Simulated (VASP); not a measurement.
Input of a VASP 6.6.1 run:

INCAR

```
SYSTEM = SbW
PREC = Accurate
ENCUT = 500
EDIFF = 1E-6
ISMEAR = -1
SIGMA = 0.05
LREAL = .False.
LASPH = .True.
NELM = 120
ALGO = Normal
ISIF = 2
LWAVE = .False.
LCHARG = .False.
GGA = PS
NBANDS = 16
GGA_COMPAT = .False.
```

KPOINTS

```
regular mesh
0
Gamma
  13 13 13
  0 0 0
```

The input POSCAR:

```
SbW
1.0
    0.0000000000      2.5486454151      2.5486454151
    2.5486454151      0.0000000000      2.5486454151
    2.5486454151      2.5486454151      0.0000000000
W Sb
1 1
Direct
    0.0000000000      0.0000000000      0.0000000000
    0.5000000000      0.5000000000      0.5000000000
```

Potentials or basis: VASP PAW PBE potentials, release 64 (W_sv, Sb).

Command:

```sh
$ cat potpaw_PBE.64/W_sv/POTCAR potpaw_PBE.64/Sb/POTCAR > POTCAR
$ mpirun -np 1 vasp_std > vasp.out
```

Task: Predict the band gap on the k mesh.

Result: Zero (an odd number of electrons rules out a gap without spin polarisation).

Task: What does it give for the pressure?

Result: 52.1 GPa.

Caveat: the cell stands under pressure; the PAW data sets were made with another functional, which shifts forces and pressure a little; spin-orbit coupling is left out, which moves the levels of the heavy elements; an odd number of electrons without spin polarisation forces a metal; a magnetic or distorted state may lie lower.

Timing: the PBEsol single point behind this (2 atoms in its input) took 44 s of wall time on one MPI rank of Intel Xeon 8481C. The host was shared with other jobs, which can slow a run.
